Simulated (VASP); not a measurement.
# Mg5Te3 (F-43m) in VASP: single point with PBE

Aim: the single point of Mg5Te3 with PBE.

Everything below comes from runs of VASP 6.6.1. Logs are shortened: lines on timing, memory, paths and dates and some standing lists are left out, and cuts for length are marked.

### 1 The cell of the first run

It takes space group F-43m (No. 216, cubic). Conventional cell: a = 12.379 Å, b = 12.379 Å, c = 12.379 Å, α = 90.00°, β = 90.00°, γ = 90.00°. Mg (site symmetry 3m) has 2 Te at 2.67 to 2.69 Å within 3.5 Å. Te (site symmetry -43m) has 4 Mg at 2.69 Å within 3.5 Å. Te (site symmetry -43m) has 4 Mg at 2.67 Å within 3.5 Å.

The cell was generated, and may not be a known phase.

### 2 Single point, PBE

INCAR

```
SYSTEM = Mg5Te3
ALGO = Normal
EDIFF = 1E-6
ENCUT = 600
GGA = PE
GGA_COMPAT = .False.
ISIF = 2
ISMEAR = 0
LASPH = .True.
LCHARG = .False.
LREAL = .False.
LWAVE = .False.
NBANDS = 24
NELM = 120
PREC = Accurate
SIGMA = 0.2
```

KPOINTS

```
k-points
0
Gamma
  3 3 3
  0 0 0
```

POSCAR

```
Mg5Te3
1.0
    0.0000000000      6.1897198166      6.1897198166
    6.1897198166      0.0000000000      6.1897198166
    6.1897198166      6.1897198166      0.0000000000
Mg Te
5 3
Direct
    0.1253481021      0.1253481021      0.1253481021
    0.1253481021      0.1253481021      0.6239556938
    0.1253481021      0.6239556938      0.1253481021
    0.6239556938      0.1253481021      0.1253481021
    0.7500000000      0.7500000000      0.7500000000
    0.5000000000      0.5000000000      0.5000000000
    0.0000000000      0.0000000000      0.0000000000
    0.2500000000      0.2500000000      0.2500000000
```

Potentials or basis: VASP PAW PBE potentials, release 64 (Mg, Te).

Command:

```
$ cat potpaw_PBE.64/Mg/POTCAR potpaw_PBE.64/Te/POTCAR > POTCAR
$ mpirun -np 1 vasp_std > vasp.out
```

OUTCAR:

```text
SYSTEM = Mg5Te3
   EDIFF = 1E-6
   ENCUT = 600
   GGA = PE
   ISIF = 2
   ISMEAR = 0
   LASPH = .True.
   LREAL = .False.
   NELM = 120
   PREC = Accurate

 ion  position               nearest neighbor table
   1  0.125  0.125  0.125-   8 2.67   7 2.69
   2  0.125  0.125  0.624-   8 2.67   7 2.69
   3  0.125  0.624  0.125-   8 2.67   7 2.69
   4  0.624  0.125  0.125-   8 2.67   7 2.69
   5  0.750  0.750  0.750-
   6  0.500  0.500  0.500-
   7  0.000  0.000  0.000-   2 2.69   3 2.69   4 2.69   1 2.69
   8  0.250  0.250  0.250-   1 2.67   2 2.67   3 2.67   4 2.67

  LATTYP: Found a face centered cubic cell.
 ALAT       =    12.3794396332

  Lattice vectors:

 A1 = (   0.0000000000,   6.1897198166,   6.1897198166)
 A2 = (   6.1897198166,   0.0000000000,   6.1897198166)
 A3 = (   6.1897198166,   6.1897198166,   0.0000000000)

Analysis of symmetry for initial positions (statically):
=====================================================================
 Subroutine PRICEL returns:
 Original cell was already a primitive cell.

 Routine SETGRP: Setting up the symmetry group for a
 face centered cubic supercell.

 Subroutine GETGRP returns: Found 24 space group operations
 (whereof 24 operations were pure point group operations)
 out of a pool of 48 trial point group operations.

The static configuration has the point symmetry T_d .

Analysis of symmetry for dynamics (positions and initial velocities):
=====================================================================
 Subroutine PRICEL returns:
 Original cell was already a primitive cell.

 Routine SETGRP: Setting up the symmetry group for a
 face centered cubic supercell.

 Subroutine GETGRP returns: Found 24 space group operations
 (whereof 24 operations were pure point group operations)
 out of a pool of 48 trial point group operations.

The dynamic configuration has the point symmetry T_d .

 Subroutine INISYM returns: Found 24 space group operations
 (whereof 24 operations are pure point group operations),
 and found     1 'primitive' translations

----------------------------------------------------------------------------------------

                                     Primitive cell

  volume of cell :     474.2889

  direct lattice vectors                    reciprocal lattice vectors
[... 82 lines left out ...]
   IBRION =     -1    ionic relax: 0-MD 1-quasi-New 2-CG
   NFREE  =      0    steps in history (QN), initial steepest desc. (CG)
   ISIF   =      2    stress and relaxation
   ISYM   =      2    0-nonsym 1-usesym 2-fastsym
   POTIM  = 0.5000    time-step for ionic-motion
   TEBEG  =    0.0;   TEEND  =   0.0 temperature during run
   PSTRESS=    0.0 pullay stress
   NELECT =      28.0000    total number of electrons
   NUPDOWN=      -1.0000    fix difference up-down
   EMIN   =  10.00;   EMAX   =-10.00  energy-range for DOS
   EFERMI =   0.00;   METHOD = LEGACY
   ISMEAR =     0;   SIGMA  =   0.20  broadening in eV -4-tet -1-fermi 0-gaus
   EFERMI_NEDOS =   21; number of points for ismear=-14 and -15
   IALGO  =     38    algorithm
   IMIX   =      4    mixing-type and parameters
     AMIX     =   0.40;   BMIX     =  1.00
     AMIX_MAG =   1.60;   BMIX_MAG =  1.00
  volume/ion in A,a.u.               =      59.29       400.08
  Fermi-wavevector in a.u.,A,eV,Ry     =   0.637451  1.204607  5.528635  0.406343
  Thomas-Fermi vector in A             =   1.702461
   LORBIT       =      0    0 simple, 1 ext, 2 COOP (PROOUT), +10 PAW based schemes
   GGA     = PE    functional components
   LHFCALC =     F    Hartree Fock is set to
   AEXX    =    0.0000 exact exchange contribution
   IVDW    =     0    specifies the selected vdW correction
   LEPSILON=     F    determine dielectric tensor
   LRPA    =     F    only Hartree local field effects (RPA)
 non-spin polarized calculation
 Gauss-broadening in eV      SIGMA  =   0.20
  energy-cutoff  :      600.00
  volume of cell :      474.29
 maximum number of plane-waves:     15905
 NGX is ok and might be reduce to    70

 number of electron      27.9999999 magnetization

 Free energy of the ion-electron system (eV)
  ---------------------------------------------------
  ext. energy  EPLUGINS =         0.00000000
  ---------------------------------------------------
  free energy    TOTEN  =       -12.42862565 eV

  energy without entropy =      -12.33978800  energy(sigma->0) =      -12.38420682

 E-fermi :   0.4815     XC(G=0):  -5.9219

 val. band max:        0.3502560598   @ k =   0.3333   0.0000   0.0000
 cond. band min:       0.5944052416   @ k =  -0.3333   0.3333   0.0000
 fundamental gap:      0.2441491817
 Fermi energy:         0.4815200500

 k-point     1 :       0.0000    0.0000    0.0000
  band No.  band energies     occupation
      1     -12.4480      2.00000
      2     -12.2684      2.00000
      3      -8.6126      2.00000
      4      -4.7657      2.00000
      5      -4.7657      2.00000
      6      -4.7657      2.00000
[... 97 lines left out ...]
     23       2.6329      0.00000
     24       2.6894      0.00000

------------------------ aborting loop because EDIFF is reached ----------------------------------------

  FORCE on cell =-STRESS in cart. coord.  units (eV):
  Direction    XX          YY          ZZ          XY          YZ          ZX
  --------------------------------------------------------------------------------------
  -------------------------------------------------------------------------------------
  Total        1.0775922      1.0775922      1.0775922     -0.0000000      0.0000000      0.0000000
  in kB        3.6401734      3.6401734      3.6401734     -0.0000000      0.0000000      0.0000000
  external PRESSURE =       3.6401734 kB  Pullay stress =       0.0000000 kB

 VOLUME and BASIS-vectors are now :
 -----------------------------------------------------------------------------
  energy-cutoff  :      600.00
  volume of cell :      474.29
      direct lattice vectors                 reciprocal lattice vectors
     0.000000000  6.189719817  6.189719817    -0.080779101  0.080779101  0.080779101
     6.189719817  0.000000000  6.189719817     0.080779101 -0.080779101  0.080779101
     6.189719817  6.189719817  0.000000000     0.080779101  0.080779101 -0.080779101

 POSITION                                       TOTAL-FORCE (eV/Angst)
 -----------------------------------------------------------------------------------
      1.55174      1.55174      1.55174        -0.000311     -0.000311     -0.000311
      4.63798      4.63798      1.55174         0.000311      0.000311     -0.000311
      4.63798      1.55174      4.63798         0.000311     -0.000311      0.000311
      1.55174      4.63798      4.63798        -0.000311      0.000311      0.000311
      9.28458      9.28458      9.28458         0.000000      0.000000      0.000000
      6.18972      6.18972      6.18972         0.000000      0.000000      0.000000
      0.00000      0.00000      0.00000         0.000000      0.000000      0.000000
      3.09486      3.09486      3.09486         0.000000      0.000000      0.000000
 -----------------------------------------------------------------------------------
    total drift:                                0.000000      0.000000      0.000000

  FREE ENERGIE OF THE ION-ELECTRON SYSTEM (eV)
  ---------------------------------------------------
  free  energy   TOTEN  =       -12.4286256511 eV

  energy  without entropy=      -12.3397879983  energy(sigma->0) =      -12.38420682
```

OSZICAR:

```text
N       E                     dE             d eps       ncg     rms          rms(c)
DAV:   1     0.976521854620E+02    0.97652E+02   -0.81797E+03   192   0.890E+02
DAV:   2    -0.278069724291E+01   -0.10043E+03   -0.96182E+02   256   0.113E+02
DAV:   3    -0.154261513202E+02   -0.12645E+02   -0.12520E+02   256   0.401E+01
[... 11 lines left out ...]
DAV:  15    -0.124286415531E+02   -0.10895E-03   -0.62656E-04   216   0.694E-02    0.573E-02
DAV:  16    -0.124286328775E+02    0.86756E-05   -0.27021E-04   232   0.269E-02    0.459E-02
DAV:  17    -0.124286268013E+02    0.60761E-05   -0.10119E-04   240   0.171E-02    0.110E-02
DAV:  18    -0.124286255922E+02    0.12091E-05   -0.22828E-05   224   0.898E-03    0.137E-02
DAV:  19    -0.124286256511E+02   -0.58888E-07   -0.15688E-06   176   0.392E-03
   1 F= -.12428626E+02 E0= -.12384207E+02  d E =-.888377E-01
```

stdout:

```text
POSCAR found type information on POSCAR MgTe
 POSCAR found :  2 types and       8 ions
 scaLAPACK will be used
 LDA part: xc-table for (Slater+PW92), standard interpolation
 POSCAR, INCAR and KPOINTS ok, starting setup
 FFT: planning ... GRIDC
 FFT: planning ... GRID_SOFT
 FFT: planning ... GRID
 WAVECAR not read
 entering main loop
```

It took 3.2 min on 1 thread of Intel Xeon 8481C, shared host; peak memory 0.68 GiB.

Results:

```yaml
Free_energy: -12.4286 eV
Pressure: 0.4 GPa
Band_gap_on_the_k_mesh: 0.24 eV (least direct gap 0.29 eV)
```

Levels at points of the mesh, in eV from the valence-band top:
| k point | band 11 | band 12 | band 13 | band 14 | band 15 | band 16 | band 17 | band 18 |
| --- | --- | --- | --- | --- | --- | --- | --- | --- |
| (0.00, 0.00, 0.00) | -0.43 | -0.43 | -0.43 | -0.29 | 0.58 | 0.58 | 0.87 | 0.87 |

Caveat: spin-orbit coupling is left out, which moves the levels of the heavy elements; an odd mesh through Γ misses points on the zone boundary, where band edges can lie.
